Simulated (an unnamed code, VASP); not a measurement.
**KF: VASP beside the unnamed code**

File INCAR:

```
SYSTEM = KF
  PREC = Accurate
  ENCUT = 600
  EDIFF = 1E-6
  ISMEAR = 0
  SIGMA = 0.02
  LREAL = .FALSE.
  LASPH = .TRUE.
  NELM = 120
  ALGO = Normal
  ISIF = 2
  LWAVE = .FALSE.
  LCHARG = .TRUE.
  GGA = PE
  LELF = .TRUE.
  LVHAR = .TRUE.
  NBANDS = 15
  GGA_COMPAT = .FALSE.
```

The input KPOINTS:

```
regular mesh
0
G
  8 8 8
  0 0 0
```

The input POSCAR:

```
KF
1.0
    0.0000000000      2.7361544339      2.7361544339
    2.7361544339      0.0000000000      2.7361544339
    2.7361544339      2.7361544339      0.0000000000
K F
1 1
Direct
    0.0000000000      0.0000000000      0.0000000000
    0.5000000000      0.5000000000      0.5000000000
```

Input for the unnamed code:

```yaml
crystal:
  lattice:
    - [0.0, 2.7361544339, 2.7361544339]
    - [2.7361544339, 0.0, 2.7361544339]
    - [2.7361544339, 2.7361544339, 0.0]
  atoms:
    - { symbol: K, position: [0.0, 0.0, 0.0] }
    - { symbol: F, position: [0.5, 0.5, 0.5] }
basis:
  ecutwfc: 420
kpoints:
  mp_grid: { grid: [8, 8, 8] }
hamiltonian:
  xc: pbe
scf:
  occupations: { method: gaussian, width: 0.02 }
output:
  forces: true
  stress: true
  eigenvalues: true
```

Alike in both runs: task single point; functional PBE; k mesh 8 × 8 × 8; occupations gaussian, width 0.02 eV; no spin polarisation.

|  | VASP | unnamed code |
| --- | --- | --- |
| version | VASP 6.6.1 | unnamed code |
| potentials or method | VASP PAW PBE potentials, release 64 (K_sv, F) | scalar-relativistic, plane waves, PAW |
| plane-wave cutoff (eV) | 600 | 420 |
| valence electrons in the cell | 16 | 16 |

|  | VASP | unnamed code | unnamed code less VASP |
| --- | --- | --- | --- |
| gap on the k mesh at the Fermi level (eV) | 5.81 | 5.82 | +0.013 |
| least direct gap on the mesh (eV) | 5.81 | 5.82 | +0.013 |
| pressure (GPa) | -0.8 | -0.8 | +0.04 |

Time and hardware:

- unnamed code: 0.62 s of wall time on 1 thread of an Intel Xeon 6975P-C (Granite Rapids), started by `dft run input.yaml --threads 1 --pin off --max-ram 2560MiB --backend cpu --events-out ev --progress --plain --runs-dir out`.

Each time is that of a single run on a shared host, so it is rough. A run may also have computed things that aren't shown. The unnamed code was a development build.
